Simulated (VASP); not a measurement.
# CdSe (Pnma) in VASP: single point with PBE

Aim: the single point of CdSe with PBE.

All numbers are computed with VASP 6.6.1; they aren't measurements. Logs are shortened: lines on timing, memory, paths and dates and some standing lists are left out, and cuts for length are marked.

### Step 1. The cell of the first run

The structure is orthorhombic, space group Pnma (No. 62). The conventional cell has a = 8.165 Å, b = 4.507 Å, c = 7.479 Å, α = 90.00°, β = 90.00°, γ = 90.00°. Cd (site symmetry m) has 4 Se at 2.63 to 2.75 Å within 3.5 Å. Within 3.5 Å of Se (site symmetry m) lie 4 Cd at 2.63 to 2.75 Å.

### Step 2. Single point, PBE

The input, POSCAR:

```
CdSe
1.0
    8.1647019000      0.0000000000      0.0000000000
    0.0000000000      4.5070220000      0.0000000000
    0.0000000000      0.0000000000      7.4791059000
Cd Se
4 4
Direct
    0.8407570000      0.7500000000      0.3990120000
    0.6592430000      0.2500000000      0.8990120000
    0.3407570000      0.7500000000      0.1009880000
    0.1592430000      0.2500000000      0.6009880000
    0.8223160000      0.2500000000      0.5959510000
    0.6776840000      0.7500000000      0.0959510000
    0.3223160000      0.2500000000      0.9040490000
    0.1776840000      0.7500000000      0.4040490000
```

The input, INCAR.step1:

```
ALGO = Normal
EDIFF = 1E-6
ENCUT = 520
GGA = PE
ISIF = 2
ISMEAR = 0
LASPH = T
LCHARG = T
LREAL = F
LWAVE = F
NBANDS = 46
NELM = 80
PREC = Accurate
SIGMA = 0.02
```

The input, KPOINTS.step1:

```
k-points
0
Gamma
  4 6 4
```

The input, INCAR.step2:

```
ALGO = Normal
EDIFF = 1E-6
ENCUT = 520
GGA = PE
ICHARG = 11
ISIF = 2
ISMEAR = -5
LASPH = T
LCHARG = F
LORBIT = 10
LREAL = F
LWAVE = F
NEDOS = 1001
NELM = 80
PREC = Accurate
SIGMA = 0.02
```

The input, KPOINTS.step2:

```
k-points
0
Gamma
  6 9 6
```

Potentials or basis: VASP PAW PBE potentials, release 64 (Cd, Se).

Launch:

```bash
$ cat potpaw_PBE.64/Cd/POTCAR potpaw_PBE.64/Se/POTCAR > POTCAR
$ cp INCAR.step1 INCAR
$ cp KPOINTS.step1 KPOINTS
$ mpirun -np 1 vasp_std > vasp.out
$ cp INCAR.step2 INCAR
$ cp KPOINTS.step2 KPOINTS
$ mpirun -np 1 vasp_std > vasp.out
```

OUTCAR:

```text
EDIFF = 1E-6
   ENCUT = 520
   GGA = PE
   ICHARG = 11
   ISIF = 2
   ISMEAR = -5
   LASPH = T
   LORBIT = 10
   LREAL = F
   NELM = 80
   PREC = Accurate

 ion  position               nearest neighbor table
   1  0.841  0.750  0.399-   6 2.63   5 2.70   5 2.70   8 2.75   4 3.76   4 3.76
   2  0.659  0.250  0.899-   5 2.63   6 2.70   6 2.70   7 2.75   3 3.76   3 3.76
   3  0.341  0.750  0.101-   8 2.63   7 2.70   7 2.70   6 2.75   2 3.76   2 3.76
   4  0.159  0.250  0.601-   7 2.63   8 2.70   8 2.70   5 2.75   1 3.76   1 3.76
   5  0.822  0.250  0.596-   2 2.63   1 2.70   1 2.70   4 2.75
   6  0.678  0.750  0.096-   1 2.63   2 2.70   2 2.70   3 2.75
   7  0.322  0.250  0.904-   4 2.63   3 2.70   3 2.70   2 2.75
   8  0.178  0.750  0.404-   3 2.63   4 2.70   4 2.70   1 2.75

  LATTYP: Found a simple orthorhombic cell.
 ALAT       =     4.5070220000
 B/A-ratio  =     1.6594340786
 C/A-ratio  =     1.8115513747

  Lattice vectors:

 A1 = (   0.0000000000,   4.5070220000,   0.0000000000)
 A2 = (   0.0000000000,   0.0000000000,   7.4791059000)
 A3 = (   8.1647019000,   0.0000000000,   0.0000000000)

Analysis of symmetry for initial positions (statically):
=====================================================================
 Subroutine PRICEL returns:
 Original cell was already a primitive cell.

 Routine SETGRP: Setting up the symmetry group for a
 simple orthorhombic supercell.

 Subroutine GETGRP returns: Found  8 space group operations
 (whereof  2 operations were pure point group operations)
 out of a pool of  8 trial point group operations.

The static configuration has the point symmetry S_2 .
 The point group associated with its full space group is D_2h.

Analysis of symmetry for dynamics (positions and initial velocities):
=====================================================================
 Subroutine PRICEL returns:
 Original cell was already a primitive cell.

 Routine SETGRP: Setting up the symmetry group for a
 simple orthorhombic supercell.

 Subroutine GETGRP returns: Found  8 space group operations
 (whereof  2 operations were pure point group operations)
 out of a pool of  8 trial point group operations.

The dynamic configuration has the point symmetry S_2 .
 The point group associated with its full space group is D_2h.

 Subroutine INISYM returns: Found  8 space group operations
 (whereof  2 operations are pure point group operations),
 and found     1 'primitive' translations

[... 124 lines left out ...]
   EFERMI_NEDOS =   21; number of points for ismear=-14 and -15
   IALGO  =     38    algorithm
   IMIX   =      4    mixing-type and parameters
     AMIX     =   0.40;   BMIX     =  1.00
     AMIX_MAG =   1.60;   BMIX_MAG =  1.00
  volume/ion in A,a.u.               =      34.40       232.16
  Fermi-wavevector in a.u.,A,eV,Ry     =   1.047030  1.978600 14.915682  1.096272
  Thomas-Fermi vector in A             =   2.181893
   LORBIT       =     10    0 simple, 1 ext, 2 COOP (PROOUT), +10 PAW based schemes
   GGA     = PE    functional components
   LHFCALC =     F    Hartree Fock is set to
   AEXX    =    0.0000 exact exchange contribution
   IVDW    =     0    specifies the selected vdW correction
   LEPSILON=     F    determine dielectric tensor
   LRPA    =     F    only Hartree local field effects (RPA)
 non-spin polarized calculation
 Fermi weights with tetrahedron method with Bloechl corrections
  energy-cutoff  :      520.00
  volume of cell :      275.22
 maximum number of plane-waves:      7461
 NGX is ok and might be reduce to    64

 number of electron      72.0000016 magnetization

 Free energy of the ion-electron system (eV)
  ---------------------------------------------------
  ext. energy  EPLUGINS =         0.00000000
  ---------------------------------------------------
  free energy    TOTEN  =       -21.39465368 eV

  energy without entropy =      -21.39465368  energy(sigma->0) =      -21.39465368

 E-fermi :  -0.3537     XC(G=0):  -7.7788

 val. band max:       -0.3554163264   @ k =   0.0000   0.0000   0.0000
 cond. band min:       0.3882118730   @ k =   0.0000   0.0000   0.0000
 fundamental gap:      0.7436281994
 Fermi energy:        -0.3537228208

 k-point     1 :       0.0000    0.0000    0.0000
  band No.  band energies     occupation
      1     -12.5345      2.00000
      2     -12.2394      2.00000
      3     -12.1844      2.00000
      4     -12.0775      2.00000
      5      -8.1476      2.00000
      6      -8.0984      2.00000
[... 1093 lines left out ...]
     42       3.9360      0.00000
     43       5.3127      0.00000

 [... further k-points ...]

------------------------ aborting loop because EDIFF is reached ----------------------------------------

  FORCE on cell =-STRESS in cart. coord.  units (eV):
  Direction    XX          YY          ZZ          XY          YZ          ZX
  --------------------------------------------------------------------------------------
  -------------------------------------------------------------------------------------
  Total        0.3328900      0.3832237      0.3922701      0.0000000      0.0000000      0.0000000
  in kB        1.9379012      2.2309161      2.2835791      0.0000000      0.0000000      0.0000000
  external PRESSURE =       2.1507988 kB  Pullay stress =       0.0000000 kB

 VOLUME and BASIS-vectors are now :
 -----------------------------------------------------------------------------
  energy-cutoff  :      520.00
  volume of cell :      275.22
      direct lattice vectors                 reciprocal lattice vectors
     8.164701900  0.000000000  0.000000000     0.122478446  0.000000000  0.000000000
     0.000000000  4.507022000  0.000000000     0.000000000  0.221875997  0.000000000
     0.000000000  0.000000000  7.479105900     0.000000000  0.000000000  0.133705822

 POSITION                                       TOTAL-FORCE (eV/Angst)
 -----------------------------------------------------------------------------------
      6.86453      3.38027      2.98425        -0.005632      0.000000     -0.002651
      5.38252      1.12676      6.72381         0.005632      0.000000     -0.002651
      2.78218      3.38027      0.75530        -0.005632      0.000000      0.002651
      1.30017      1.12676      4.49485         0.005632     -0.000000      0.002651
      6.71397      1.12676      4.45718        -0.011312     -0.000000      0.002583
      5.53309      3.38027      0.71763         0.011312      0.000000      0.002583
      2.63161      1.12676      6.76148        -0.011312     -0.000000     -0.002583
      1.45074      3.38027      3.02193         0.011312      0.000000     -0.002583
 -----------------------------------------------------------------------------------
    total drift:                               -0.000000      0.000000     -0.000000

  FREE ENERGIE OF THE ION-ELECTRON SYSTEM (eV)
  ---------------------------------------------------
  free  energy   TOTEN  =       -21.3946536831 eV

  energy  without entropy=      -21.3946536831  energy(sigma->0) =      -21.39465368

 total charge

# of ion       s       p       d       tot
------------------------------------------
    1        0.439   0.273   9.556  10.267
    2        0.439   0.273   9.556  10.267
    3        0.439   0.273   9.556  10.267
    4        0.439   0.273   9.556  10.267
    5        1.448   2.366   0.018   3.832
    6        1.448   2.366   0.018   3.832
    7        1.448   2.366   0.018   3.832
    8        1.448   2.366   0.018   3.832
--------------------------------------------------
tot          7.545  10.558  38.294  56.396
```

OUTCAR.step1:

```text
EDIFF = 1E-6
   ENCUT = 520
   GGA = PE
   ISIF = 2
[... 1426 lines left out ...]
      6.71397      1.12676      4.45718        -0.010612     -0.000000      0.002597
      5.53309      3.38027      0.71763         0.010612      0.000000      0.002597
      2.63161      1.12676      6.76148        -0.010612     -0.000000     -0.002597
      1.45074      3.38027      3.02193         0.010612      0.000000     -0.002597
 -----------------------------------------------------------------------------------
    total drift:                                0.000000      0.000000     -0.000000

  FREE ENERGIE OF THE ION-ELECTRON SYSTEM (eV)
  ---------------------------------------------------
  free  energy   TOTEN  =       -21.3922230130 eV

  energy  without entropy=      -21.3922230130  energy(sigma->0) =      -21.39222301
```

Wall time 16 min (1 thread of Oxide Virtual Turin-like, shared host); peak memory 0.81 GiB.

What came out:

| Item | Value |
| --- | --- |
| Valence electrons inside the program's atomic spheres | Cd 10.27; Se 3.83 |
